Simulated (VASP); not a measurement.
# Mg2Ge (Fm-3m) in VASP: notebook

The runs below take Mg2Ge through elastic constants, with PBEsol.

Program: VASP 6.6.1. These are calculated values, not measurements. Logs are shortened: lines on timing, memory, paths and dates and some standing lists are left out, and cuts for length are marked.

## 1. The cell of the first run

It takes space group Fm-3m (No. 225, cubic). Conventional cell: a = 5.969 Å, b = 5.969 Å, c = 5.969 Å, α = 90.00°, β = 90.00°, γ = 90.00°. Mg (site symmetry -43m) has 4 Ge at 2.58 Å and 6 Mg at 2.98 Å within 3.4 Å. Ge (site symmetry m-3m) has 8 Mg at 2.58 Å within 3.4 Å.

## 2. Elastic constants, PBEsol

INCAR reads:

```
SYSTEM = Mg2Ge
PREC = Accurate ; ENCUT = 600
EDIFF = 1E-8 ; ISMEAR = -1
SIGMA = 0.05 ; LREAL = .FALSE.
LASPH = .TRUE. ; NELM = 120
ALGO = Normal ; ISIF = 3
LWAVE = .FALSE. ; LCHARG = .FALSE.
GGA = PS ; IBRION = 6
NFREE = 2 ; POTIM = 0.015
NSW = 1 ; GGA_COMPAT = .FALSE.
```

KPOINTS reads:

```
regular mesh
0
G
  12 12 12
  0 0 0
```

POSCAR reads:

```
Mg2Ge
1.0
    0.0000000000      2.9843720296      2.9843720296
    2.9843720296      0.0000000000      2.9843720296
    2.9843720296      2.9843720296      0.0000000000
Mg Ge
2 1
Direct
    0.2500000000      0.2500000000      0.2500000000
    0.7500000000      0.7500000000      0.7500000000
    0.0000000000      0.0000000000      0.0000000000
```

Potentials or basis: VASP PAW PBE potentials, release 64 (Mg, Ge_d).

Launch:

```console
cat potpaw_PBE.64/Mg/POTCAR potpaw_PBE.64/Ge_d/POTCAR > POTCAR
mpirun -np 1 vasp_std > vasp.out
```

OUTCAR:

```text
SYSTEM = Mg2Ge
   PREC = Accurate
   ENCUT = 600
   EDIFF = 1E-8
   ISMEAR = -1
   LREAL = .FALSE.
   LASPH = .TRUE.
   NELM = 120
   ISIF = 3
   GGA = PS
   IBRION = 6
   NFREE = 2
   POTIM = 0.015
   NSW = 1

 ion  position               nearest neighbor table
   1  0.250  0.250  0.250-   3 2.58   3 2.58   3 2.58   3 2.58   2 2.98   2 2.98   2 2.98   2 2.98
                             2 2.98   2 2.98
   2  0.750  0.750  0.750-   3 2.58   3 2.58   3 2.58   3 2.58   1 2.98   1 2.98   1 2.98   1 2.98
                             1 2.98   1 2.98
   3  0.000  0.000  0.000-   2 2.58   2 2.58   2 2.58   1 2.58   2 2.58   1 2.58   1 2.58   1 2.58

  LATTYP: Found a face centered cubic cell.
 ALAT       =     5.9687440592

  Lattice vectors:

 A1 = (   0.0000000000,   2.9843720296,   2.9843720296)
 A2 = (   2.9843720296,   0.0000000000,   2.9843720296)
 A3 = (   2.9843720296,   2.9843720296,   0.0000000000)

Analysis of symmetry for initial positions (statically):
=====================================================================
 Subroutine PRICEL returns:
 Original cell was already a primitive cell.

 Routine SETGRP: Setting up the symmetry group for a
 face centered cubic supercell.

 Subroutine GETGRP returns: Found 48 space group operations
 (whereof 48 operations were pure point group operations)
 out of a pool of 48 trial point group operations.

The static configuration has the point symmetry O_h .

Analysis of symmetry for dynamics (positions and initial velocities):
=====================================================================
 Subroutine PRICEL returns:
 Original cell was already a primitive cell.

 Routine SETGRP: Setting up the symmetry group for a
 face centered cubic supercell.

 Subroutine GETGRP returns: Found 48 space group operations
 (whereof 48 operations were pure point group operations)
 out of a pool of 48 trial point group operations.

The dynamic configuration has the point symmetry O_h .

 Subroutine INISYM returns: Found 48 space group operations
 (whereof 48 operations are pure point group operations),
 and found     1 'primitive' translations

----------------------------------------------------------------------------------------

                                     Primitive cell

  volume of cell :      53.1605

  direct lattice vectors                    reciprocal lattice vectors
     0.000000000  2.984372030  2.984372030    -0.167539434  0.167539434  0.167539434
     2.984372030  0.000000000  2.984372030     0.167539434 -0.167539434  0.167539434
     2.984372030  2.984372030  0.000000000     0.167539434  0.167539434 -0.167539434

  length of vectors
     4.220539399  4.220539399  4.220539399     0.290186812  0.290186812  0.290186812

  position of ions in fractional coordinates (direct lattice)
     0.250000000  0.250000000  0.250000000
     0.750000000  0.750000000  0.750000000
     0.000000000  0.000000000  0.000000000

  ion indices of the primitive-cell ions
   primitive index   ion index
                 1           1
                 2           2
                 3           3

----------------------------------------------------------------------------------------

 KPOINTS: regular mesh

Automatic generation of k-mesh.
 Grid dimensions read from file:
 generate k-points for:   12   12   12

 Generating k-lattice:

  Cartesian coordinates                     Fractional coordinates (reciprocal lattice)
    -0.013961619  0.013961619  0.013961619     0.083333333  0.000000000  0.000000000
     0.013961619 -0.013961619  0.013961619     0.000000000  0.083333333  0.000000000
     0.013961619  0.013961619 -0.013961619     0.000000000  0.000000000  0.083333333

  Length of vectors
     0.024182234  0.024182234  0.024182234

  Shift w.r.t. Gamma in fractional coordinates (k-lattice)
     0.000000000  0.000000000  0.000000000

 Subroutine IBZKPT returns following result:
[... 107 lines left out ...]
  in kB      149.9558516    149.9558516    149.9558516      0.0000000      0.0000000     -0.0000000
  external PRESSURE =     149.9558516 kB  Pullay stress =       0.0000000 kB
[... 92 lines left out ...]
  FREE ENERGIE OF THE ION-ELECTRON SYSTEM (eV)
  ---------------------------------------------------
  free  energy   TOTEN  =        -8.7193972849 eV

  energy  without entropy=       -8.7178135293  energy(sigma->0) =       -8.71860541

 E-fermi :   4.8979     XC(G=0): -10.0348

 val. band max:        4.8572253996   @ k =  -0.0833   0.0000   0.0833
 cond. band min:       4.9088827812   @ k =   0.4167   0.4167   0.0000
 fundamental gap:      0.0516573815
 Fermi energy:         4.8979391794

 k-point     1 :       0.0000    0.0000    0.0000
  band No.  band energies     occupation
      1     -18.7369      2.00000
      2     -18.7342      2.00000
      3     -18.7342      2.00000
      4     -18.7055      2.00000
      5     -18.7024      2.00000
      6      -5.9105      2.00000
      7       4.8410      1.51456
      8       4.8410      1.51456
      9       4.9135      0.84576
     10       7.1400      0.00000
     11       8.1626      0.00000
     12       8.2439      0.00000
     13       8.2439      0.00000
[... 356 lines left out ...]
      2     -18.7322      2.00000
      3     -18.7310      2.00000
      4     -18.7045      2.00000
      5     -18.7024      2.00000
      6      -4.1098      2.00000
      7      -0.4025      2.00000
      8       2.5370      2.00000
      9       3.6405      2.00000
     10       6.7501      0.00000
     11       8.7713      0.00000
     12       8.8033      0.00000
     13      11.4324      0.00000

 [... further k-points ...]

[... ionic steps 4 to 14 ...]

--------------------------------------- Ionic step       15  -------------------------------------------

 number of electron      17.9999991 magnetization

------------------------ aborting loop because EDIFF is reached ----------------------------------------
[... 69 lines left out ...]
--------------------------------------- Ionic step       17  -------------------------------------------

 number of electron      17.9999997 magnetization

 Free energy of the ion-electron system (eV)
  ---------------------------------------------------
  ext. energy  EPLUGINS =         0.00000000
  ---------------------------------------------------
  free energy    TOTEN  =        -8.80002865 eV

  energy without entropy =       -8.79858056  energy(sigma->0) =       -8.79930461

 E-fermi :   4.7932     XC(G=0):  -9.9727

 val. band max:        4.7565211606   @ k =   0.0000   0.0000   0.0000
 cond. band min:       4.8493486264   @ k =   0.4167   0.4167   0.0000
 fundamental gap:      0.0928274658
 Fermi energy:         4.7932152281

 k-point     1 :       0.0000    0.0000    0.0000
  band No.  band energies     occupation
      1     -18.8420      2.00000
      2     -18.8419      2.00000
      3     -18.8419      2.00000
      4     -18.8119      2.00000
      5     -18.8119      2.00000
      6      -5.9421      2.00000
      7       4.7562      1.35427
      8       4.7562      1.35427
      9       4.7565      1.35131
     10       6.9381      0.00000
     11       8.0661      0.00000
     12       8.0662      0.00000
     13       8.0662      0.00000
[... 398 lines left out ...]
  FREE ENERGIE OF THE ION-ELECTRON SYSTEM (eV)
  ---------------------------------------------------
  free  energy   TOTEN  =        -8.8000286524 eV

  energy  without entropy=       -8.7985805605  energy(sigma->0) =       -8.79930461

 INTERNAL STRAIN TENSORS FROM STRAINED CELLS
 ============================================

 INTERNAL STRAIN TENSOR FOR ION    1 for displacements in x,y,z  (eV/Angst):
          X           Y           Z          XY          YZ          ZX
  --------------------------------------------------------------------------------
  x     0.00000     0.00000     0.00000     0.00000    -5.45703     0.00000
  y     0.00000     0.00000     0.00000     0.00000    -0.00000    -5.45719
  z     0.00000     0.00000    -0.00000    -5.45709    -0.00000     0.00000

 INTERNAL STRAIN TENSORS FROM DISPLACED ATOMS
 ============================================

 INTERNAL STRAIN TENSOR FOR ION    1 for displacements in x,y,z  (eV/Angst):
          X           Y           Z          XY          YZ          ZX
  --------------------------------------------------------------------------------
  x    -0.00000     0.00000     0.00000     0.00000    -5.43066     0.00000
  y     0.00000    -0.00000     0.00000     0.00000     0.00000    -5.43066
  z     0.00000     0.00000    -0.00000    -5.43066     0.00000     0.00000

 INTERNAL STRAIN TENSOR FOR ION    3 for displacements in x,y,z  (eV/Angst):
          X           Y           Z          XY          YZ          ZX
  --------------------------------------------------------------------------------
  x     0.00000     0.00000     0.00000     0.00000     0.00000     0.00000
  y     0.00000     0.00000     0.00000     0.00000     0.00000     0.00000
  z     0.00000     0.00000     0.00000     0.00000     0.00000     0.00000

 Eigenvectors and eigenvalues of the dynamical matrix
 ----------------------------------------------------

   1 f  =    9.751837 THz    61.272597 2PiTHz  325.286257 cm-1    40.330338 meV
             X         Y         Z           dx          dy          dz
      1.492186  1.492186  1.492186     0.356195   -0.610840    0.000000
      4.476558  4.476558  4.476558    -0.356195    0.610840   -0.000000
      0.000000  0.000000  0.000000     0.000000    0.000000    0.000000
[... 43 lines left out ...]
   9 f/i=    0.008748 THz     0.054965 2PiTHz    0.291801 cm-1     0.036179 meV
             X         Y         Z           dx          dy          dz
      1.492186  1.492186  1.492186     0.137778   -0.425480   -0.001257
      4.476558  4.476558  4.476558     0.137778   -0.425480   -0.001257
      0.000000  0.000000  0.000000     0.238620   -0.736899   -0.002176

--------------------------------------------------------------------------------------------------------

 ELASTIC MODULI CONTR FROM IONIC RELAXATION (kBar)
 Direction    XX          YY          ZZ          XY          YZ          ZX
 --------------------------------------------------------------------------------
 XX          -0.0000      0.0000     -0.0000     -0.0000     -0.0000      0.0000
 YY           0.0000     -0.0000     -0.0000     -0.0000      0.0000     -0.0000
 ZZ          -0.0000     -0.0000     -0.0000     -0.0000     -0.0000     -0.0000
 XY          -0.0000     -0.0000     -0.0000   -187.9705     -0.0000     -0.0000
 YZ          -0.0000      0.0000     -0.0000     -0.0000   -187.9705      0.0000
 ZX           0.0000     -0.0000     -0.0000     -0.0000      0.0000   -187.9705
 --------------------------------------------------------------------------------

 TOTAL ELASTIC MODULI (kBar)
 Direction    XX          YY          ZZ          XY          YZ          ZX
 --------------------------------------------------------------------------------
 XX        1701.4058    556.7714    556.7714     -0.0000     -0.0000     -0.0000
 YY         556.7714   1701.4058    556.7714      0.0000     -0.0000      0.0000
 ZZ         556.7714    556.7714   1701.4058     -0.0000      0.0000      0.0000
 XY          -0.0000      0.0000     -0.0000    631.0336     -0.0000     -0.0000
 YZ          -0.0000     -0.0000      0.0000     -0.0000    631.0336      0.0000
 ZX          -0.0000      0.0000      0.0000     -0.0000      0.0000    631.0336
 --------------------------------------------------------------------------------
```

Wall time 64 min (1 thread of Oxide Virtual Turin-like, shared host); peak memory 0.75 GiB.

Results:

| Property | Result |
| --- | --- |
| Elastic constants C11, C12, C44 | 185, 71, 63 GPa |
| Voigt bulk modulus | 109 GPa |
| Highest phonon frequency at Γ | 325 cm⁻¹ |

Phonon frequencies in cm⁻¹ (negative: imaginary):
| q point | frequencies |
| --- | --- |
| (0.000, 0.000, 0.000) | 0 0 0 295 295 295 325 325 325 |

Elastic tensor in Voigt notation (GPa, in the Cartesian axes of the cell as first typed):
```
185  71  71   0   0   0
 71 185  71   0   0   0
 71  71 185   0   0   0
  0   0   0  63   0   0
  0   0   0   0  63   0
  0   0   0   0   0  63
```

Clamped-ion elastic tensor (GPa):
```
185  71  71   0   0   0
 71 185  71   0   0   0
 71  71 185   0   0   0
  0   0   0  82   0   0
  0   0   0   0  82   0
  0   0   0   0   0  82
```

Note on the elastic constants: the cell is under a pressure of 15.0 GPa, the mean of the first three numbers on the first "in kB" line of OUTCAR. With IBRION = 6, VASP's tables follow a convention in which the nine constants of the upper-left block (C11, C12, …, C33) lack the cell's pressure, while stability, moduli and sound speeds follow from the slopes of stress against strain, which include it. So 15.0 GPa was added to those nine, and the others, such as C44, are unchanged. That makes C11 185 GPa in place of 170, and the Voigt bulk modulus 109 GPa in place of 94. The table in the OUTCAR excerpt is as VASP printed it.

Caveat: the cell is under stress, which shifts elastic constants; the PAW data sets were made with another functional, which shifts forces and pressure a little.

## 3. Elastic constants, PBEsol

This run uses another cell than the first one, of 19.31 Å³/atom.

INCAR reads:

```
  ALGO = Normal
  EDIFF = 1E-8
  ENCUT = 600
  GGA = PS
  GGA_COMPAT = F
  IBRION = 6
  ISIF = 3
  ISMEAR = -1
  LASPH = T
  LCHARG = T
  LREAL = F
  LWAVE = F
  NELM = 120
  NFREE = 2
  NSW = 1
  POTIM = 0.015
  PREC = Accurate
  SIGMA = 0.05
```

KPOINTS reads:

```
k-points
0
Gamma
  12 12 12
```

POSCAR reads:

```
Mg2Ge
1.0
    0.0000000000      3.0709646959      3.0709646959
    3.0709646959      0.0000000000      3.0709646959
    3.0709646959      3.0709646959      0.0000000000
Mg Ge
2 1
Direct
    0.2500000000      0.2500000000      0.2500000000
    0.7500000000      0.7500000000      0.7500000000
    0.0000000000      0.0000000000      0.0000000000
```

Potentials or basis: VASP PAW PBE potentials, release 64 (Mg, Ge_d).

Launch:

```console
cat potpaw_PBE.64/Mg/POTCAR potpaw_PBE.64/Ge_d/POTCAR > POTCAR
mpirun -np 1 vasp_std > vasp.out
```

Wall time 41 min (1 thread of Oxide Virtual Turin-like, shared host); peak memory 0.81 GiB.

It converged, with:

| Item | Value |
| --- | --- |
| Elastic constants C11, C12, C44 | 149, 45, 55 GPa |
| Voigt bulk modulus | 80 GPa |
| Highest phonon frequency at Γ | 292 cm⁻¹ |

Phonon frequencies in cm⁻¹ (negative: imaginary):
```
              q point                    frequencies
(0.000, 0.000, 0.000)  0 0 0 259 259 259 292 292 292
```

Elastic tensor in Voigt notation (GPa, in the Cartesian axes of the cell as first typed):
```
149  45  45   0   0   0
 45 149  45   0   0   0
 45  45 149   0   0   0
  0   0   0  55   0   0
  0   0   0   0  55   0
  0   0   0   0   0  55
```

Clamped-ion elastic tensor (GPa):
```
149  45  45   0   0   0
 45 149  45   0   0   0
 45  45 149   0   0   0
  0   0   0  64   0   0
  0   0   0   0  64   0
  0   0   0   0   0  64
```

Note on the elastic constants: here the cell is under a pressure of 6.9 GPa, so 6.9 GPa was added to the nine constants of the upper-left block (C11, C12, …, C33). That makes C11 149 GPa in place of 142, and the Voigt bulk modulus 80 GPa in place of 73.

Caveat: the cell is under stress, which shifts elastic constants; the PAW data sets were made with another functional, which shifts forces and pressure a little.
